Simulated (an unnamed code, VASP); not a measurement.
# NaTe2 in VASP and in the unnamed code

```
Na Te
1.0
     4.50471    0.08133    0.01630
     0.08088    4.49837    0.01263
     0.03617    0.02871    9.99659
Na Te
2 4
Direct
  0.00143 0.99972 0.24998
  0.99408 0.00250 0.75003
  0.50209 0.99533 0.99970
  0.49992 0.00358 0.50028
  0.00218 0.49621 0.99977
  0.00032 0.50266 0.50024
```

Change from the starting cell: cell x2, atoms moved at random (sigma 0.1 Å) and cell strained at random (1.5 %), then relaxed without symmetry.

Alike in both runs: functional PBE; k mesh 6 × 6 × 2; occupations gaussian, width 0.2 eV; no spin polarisation.

The unnamed code relaxed the structure, and its values are those at the end. VASP's run is a single point on that final structure, the one shown.

|  | VASP | unnamed code |
| --- | --- | --- |
| version | VASP 6.6.1 | unnamed code |
| potentials or method | VASP PAW PBE potentials, release 64 (Na_pv, Te) | scalar-relativistic, plane waves, PAW |
| plane-wave cutoff (eV) | 520 | 420 |
| valence electrons in the cell | 38 | 82 |

VASP gave:

| Item | Value |
| --- | --- |
| gap on the k mesh at the Fermi level (eV) | none |
| pressure (GPa) | -0.1 |
| rms of the force components (eV/Å) | 0.007 |

Task: Which values does the unnamed code return?

Result: gap on the k mesh at the Fermi level (eV): none; pressure (GPa): 0.0; rms of the force components (eV/Å): 0.007.

A gap of «none» marks a metal or a gap that the smearing closes. VASP's potentials hold 38 valence electrons a cell and the unnamed code's 82, so a difference there can come from the potentials and not from the codes.

Spin-orbit coupling is off throughout.

How long it took:

- unnamed code: 115 s of wall time on 1 thread of an Arm Neoverse V2, started by `dft run input.yaml --threads 1 --pin off --max-ram 2560MiB --backend cpu --events-out ev --progress --plain --runs-dir out`.

Each time is that of a single run on a shared host, so it is rough. The unnamed code's time covers its whole relaxation, of 4 steps. The unnamed code was a development build.
